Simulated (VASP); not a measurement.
# Si2Ni in VASP: relaxation of the atoms with PBEsol

Aim: the relaxation of the atoms of Si2Ni with PBEsol.

Program: VASP 6.6.1. These are calculated values, not measurements. Logs are shortened: lines on timing, memory, paths and dates and some standing lists are left out, and cuts for length are marked.

## (1) The cell of the first run

The cell holds a slab with vacuum, 12 atoms: a = 3.812 Å, b = 5.391 Å, c = 22.718 Å, α = 90.00°, β = 90.00°, γ = 90.00°.

## (2) Relaxation of the atoms, PBEsol

The input, INCAR:

```
  PREC = Accurate
  ENCUT = 520
  EDIFF = 1E-7
  ISMEAR = 0
  SIGMA = 0.1
  LREAL = False
  LASPH = True
  NELM = 120
  ALGO = Normal
  ISIF = 2
  LWAVE = False
  LCHARG = False
  LDIPOL = True
  IDIPOL = 3
  DIPOL = 0.5 0.5 0.500
  GGA = PS
  IBRION = 2
  NSW = 90
  EDIFFG = -0.03
  GGA_COMPAT = False
  NELMIN = 4
  NELMDL = -8
  KPAR = 4
```

The input, KPOINTS:

```
Automatic mesh
0
Gamma
  8 6 1
```

The input, POSCAR:

```
Si2Ni
1.0
    3.8123023665      0.0000000000      0.0000000000
    0.0000000000      5.3914097106      0.0000000000
    0.0000000000      0.0000000000     22.7184535498
Si Ni
8 4
Selective dynamics
Direct
    0.0000000000      0.7500000000      0.3741451847  F F F
    0.0000000000      0.2500000000      0.3741451847  F F F
    0.5000000000      0.2500000000      0.4580483949  F F F
    0.5000000000      0.7500000000      0.4580483949  F F F
    0.0000000000      0.7500000000      0.5419516051  T T T
    0.0000000000      0.2500000000      0.5419516051  T T T
    0.5000000000      0.2500000000      0.6258548153  T T T
    0.5000000000      0.7500000000      0.6258548153  T T T
    0.5000000000      0.5000000000      0.3741451847  F F F
    0.0000000000      0.0000000000      0.4580483949  F F F
    0.5000000000      0.5000000000      0.5419516051  T T T
    0.0000000000      0.0000000000      0.6258548153  T T T
```

Potentials or basis: VASP PAW PBE potentials, release 64 (Si, Ni).

On the command line:

```console
$ cat potpaw_PBE.64/Si/POTCAR potpaw_PBE.64/Ni/POTCAR > POTCAR
$ mpirun -np 4 vasp_std > vasp.out
```

OUTCAR:

```text
PREC = Accurate
   ENCUT = 520
   EDIFF = 1E-7
   ISMEAR = 0
   LREAL = False
   LASPH = True
   NELM = 120
   ISIF = 2
   GGA = PS
   IBRION = 2
   NSW = 90
   EDIFFG = -0.03
   NELMIN = 4
   NELMDL = -8

 ion  position               nearest neighbor table
   1  0.000  0.750  0.374-   9 2.33   9 2.33  10 2.33   2 2.70   2 2.70   4 2.70   4 2.70
   2  0.000  0.250  0.374-   9 2.33   9 2.33  10 2.33   1 2.70   1 2.70   3 2.70   3 2.70
   3  0.500  0.250  0.458-  10 2.33  10 2.33   9 2.33  11 2.33   4 2.70   4 2.70   2 2.70   2 2.70
                             6 2.70   6 2.70
   4  0.500  0.750  0.458-  10 2.33  10 2.33   9 2.33  11 2.33   3 2.70   3 2.70   1 2.70   1 2.70
                             5 2.70   5 2.70
   5  0.000  0.750  0.542-  11 2.33  11 2.33  12 2.33  10 2.33   6 2.70   6 2.70   8 2.70   8 2.70
                             4 2.70   4 2.70
   6  0.000  0.250  0.542-  11 2.33  11 2.33  12 2.33  10 2.33   5 2.70   5 2.70   7 2.70   7 2.70
                             3 2.70   3 2.70
   7  0.500  0.250  0.626-  12 2.33  12 2.33  11 2.33   8 2.70   8 2.70   6 2.70   6 2.70
   8  0.500  0.750  0.626-  12 2.33  12 2.33  11 2.33   7 2.70   7 2.70   5 2.70   5 2.70
   9  0.500  0.500  0.374-   1 2.33   2 2.33   1 2.33   2 2.33   3 2.33   4 2.33
  10  0.000  0.000  0.458-   3 2.33   4 2.33   3 2.33   4 2.33   1 2.33   2 2.33   5 2.33   6 2.33

  11  0.500  0.500  0.542-   5 2.33   6 2.33   5 2.33   6 2.33   7 2.33   8 2.33   3 2.33   4 2.33

  12  0.000  0.000  0.626-   7 2.33   8 2.33   7 2.33   8 2.33   5 2.33   6 2.33

  LATTYP: Found a simple orthorhombic cell.
 ALAT       =     3.8123023665
 B/A-ratio  =     1.4142135624
 C/A-ratio  =     5.9592475532

  Lattice vectors:

 A1 = (   3.8123023665,   0.0000000000,   0.0000000000)
 A2 = (   0.0000000000,   5.3914097106,   0.0000000000)
 A3 = (   0.0000000000,   0.0000000000,  22.7184535498)

Analysis of symmetry for initial positions (statically):
=====================================================================
 Subroutine PRICEL returns:
 Original cell was already a primitive cell.

 Routine SETGRP: Setting up the symmetry group for a
 simple orthorhombic supercell.

 Subroutine GETGRP returns: Found  8 space group operations
 (whereof  4 operations were pure point group operations)
 out of a pool of  8 trial point group operations.

The static configuration has the point symmetry C_2v.
 The point group associated with its full space group is D_2h.

Analysis of symmetry for dynamics (positions and initial velocities):
[... 193 lines left out ...]

  FORCE on cell =-STRESS in cart. coord.  units (eV):
  Direction    XX          YY          ZZ          XY          YZ          ZX
  --------------------------------------------------------------------------------------
  -------------------------------------------------------------------------------------
  Total       -8.2010100     -8.0452433     -1.7293187      0.0000000      0.0000000      0.0000000
  in kB      -28.1390534    -27.6045914     -5.9335851      0.0000000      0.0000000      0.0000000
  external PRESSURE =     -20.5590766 kB  Pullay stress =       0.0000000 kB
[... 27 lines left out ...]
  FREE ENERGIE OF THE ION-ELECTRON SYSTEM (eV)
  ---------------------------------------------------
  free  energy   TOTEN  =       -72.2481683592 eV

  energy  without entropy=      -72.2309448319  energy(sigma->0) =      -72.23955660

 dipolmoment           0.000000      0.000000      0.007932 electrons x Angstroem

--------------------------------------- Ionic step        2  -------------------------------------------

 number of electron      72.0000023 magnetization

------------------------ aborting loop because EDIFF is reached ----------------------------------------
[... 227 lines left out ...]
 number of electron      72.0000022 magnetization

------------------------ aborting loop because EDIFF is reached ----------------------------------------

 vacuum level on the upper side and lower side of the slab       (xc-potential included)        -0.172        -0.062

  FORCE on cell =-STRESS in cart. coord.  units (eV):
  Direction    XX          YY          ZZ          XY          YZ          ZX
  --------------------------------------------------------------------------------------
  -------------------------------------------------------------------------------------
  Total       -9.6266501     -7.6680590     -0.7164899      0.0000000      0.0000000      0.0000000
  in kB      -33.0306659    -26.3104081     -2.4583980      0.0000000      0.0000000      0.0000000
  external PRESSURE =     -20.5998240 kB  Pullay stress =       0.0000000 kB
[... 33 lines left out ...]
--------------------------------------- Ionic step        8  -------------------------------------------

 number of electron      72.0000022 magnetization

 dipolmoment           0.000000      0.000000     -0.012634 electrons x Angstroem

 Free energy of the ion-electron system (eV)
  ---------------------------------------------------
  ext. energy  EPLUGINS =         0.00000000
  ---------------------------------------------------
  free energy    TOTEN  =       -72.36497892 eV

  energy without entropy =      -72.35070296  energy(sigma->0) =      -72.35784094

 E-fermi :   0.2371     XC(G=0):  -4.7731

 val. band max:        0.2329091578   @ k =   0.0000   0.3333   0.0000
 cond. band min:       0.3088385432   @ k =   0.5000   0.1667   0.0000
 fundamental gap:      0.0759293854
 Fermi energy:         0.2371268474

 k-point     1 :       0.0000    0.0000    0.0000
  band No.  band energies     occupation
      1     -12.7993      2.00000
      2     -11.2818      2.00000
      3      -9.0773      2.00000
      4      -8.8270      2.00000
      5      -7.5857      2.00000
      6      -7.2291      2.00000
[... 909 lines left out ...]
     42       2.6980      0.00000
     43       2.9011      0.00000

------------------------ aborting loop because EDIFF is reached ----------------------------------------

 vacuum level on the upper side and lower side of the slab       (xc-potential included)        -0.099         0.014

  FORCE on cell =-STRESS in cart. coord.  units (eV):
  Direction    XX          YY          ZZ          XY          YZ          ZX
  --------------------------------------------------------------------------------------
  -------------------------------------------------------------------------------------
  Total       -9.6614103     -7.6718736     -0.7051469      0.0000000      0.0000000      0.0000000
  in kB      -33.1499341    -26.3234967     -2.4194783      0.0000000      0.0000000      0.0000000
  external PRESSURE =     -20.6309697 kB  Pullay stress =       0.0000000 kB
[... 27 lines left out ...]
  FREE ENERGIE OF THE ION-ELECTRON SYSTEM (eV)
  ---------------------------------------------------
  free  energy   TOTEN  =       -72.3649789220 eV

  energy  without entropy=      -72.3507029604  energy(sigma->0) =      -72.35784094

 reached required accuracy - stopping structural energy minimisation

 vacuum level on the upper side and lower side of the slab         4.918         5.035
```

CONTCAR:

```text
Si2Ni
   1.00000000000000
     3.8123023665000000    0.0000000000000000    0.0000000000000000
     0.0000000000000000    5.3914097105999996    0.0000000000000000
     0.0000000000000000    0.0000000000000000   22.7184535497999995
  Si              Ni
     8     4
Selective dynamics
Direct
[... 14 lines left out ...]
  0.00000000E+00  0.00000000E+00  0.00000000E+00
  0.00000000E+00  0.00000000E+00  0.00000000E+00
  0.00000000E+00  0.00000000E+00  0.00000000E+00
  0.00000000E+00  0.00000000E+00  0.00000000E+00
  0.00000000E+00  0.00000000E+00  0.00000000E+00
  0.00000000E+00  0.00000000E+00  0.00000000E+00
  0.00000000E+00  0.00000000E+00  0.00000000E+00
  0.00000000E+00  0.00000000E+00  0.00000000E+00
  0.00000000E+00  0.00000000E+00  0.00000000E+00
  0.00000000E+00  0.00000000E+00  0.00000000E+00
  0.00000000E+00  0.00000000E+00  0.00000000E+00
```

Wall time 16 min (4 MPI ranks of Intel Xeon 6975P-C (Granite Rapids), shared host); peak memory 0.72 GiB.

What came out:

```
Free energy               : -72.3650 eV
Energy gained by relaxing : 9.7 meV/atom
Ionic steps               : 8
Band gap on the k mesh    : zero (bands 36 and 37 overlap by 0.93 eV)
```

The path:
| step | energy change (eV) | largest force on free atoms (eV/Å) | pressure (GPa) |
| --- | --- | --- | --- |
| 1 | 0.0000 | 0.9887 | -2.06 |
| 2 | -0.0769 | 0.3802 | -2.04 |
| 3 | -0.0902 | 0.4008 | -2.00 |
| 4 | -0.1077 | 0.2701 | -2.03 |
| 5 | -0.1150 | 0.1158 | -2.03 |
| 6 | -0.1167 | 0.0334 | -2.06 |
| 7 | -0.1167 | 0.0302 | -2.06 |
| 8 | -0.1168 | 0.0086 | -2.06 |

Final structure:
```cif
data_structure
_symmetry_space_group_name_H-M 'P 1'
_symmetry_Int_Tables_number 1
_cell_length_a 3.8123
_cell_length_b 5.3914
_cell_length_c 22.7185
_cell_angle_alpha 90.000
_cell_angle_beta 90.000
_cell_angle_gamma 90.000
_cell_volume 466.95
loop_
_atom_site_label
_atom_site_type_symbol
_atom_site_fract_x
_atom_site_fract_y
_atom_site_fract_z
_atom_site_occupancy
Si1 Si 0.00000 0.75000 0.37415 1
Si2 Si 0.00000 0.25000 0.37415 1
Si3 Si 0.50000 0.25000 0.45805 1
Si4 Si 0.50000 0.75000 0.45805 1
Si5 Si 0.00000 0.75202 0.54394 1
Si6 Si 0.00000 0.24798 0.54394 1
Si7 Si 0.50000 0.26394 0.62605 1
Si8 Si 0.50000 0.73606 0.62605 1
Ni1 Ni 0.50000 0.50000 0.37415 1
Ni2 Ni 0.00000 0.00000 0.45805 1
Ni3 Ni 0.50000 0.50000 0.53799 1
Ni4 Ni 0.00000 0.00000 0.62435 1
```

Caveat: the PAW data sets were made with another functional, which shifts forces and pressure a little. Spin polarisation is off, so any magnetic state and its effect on volume and gap are missing.

The gap in the log of VASP goes by the Fermi energy; the results here count the filled bands.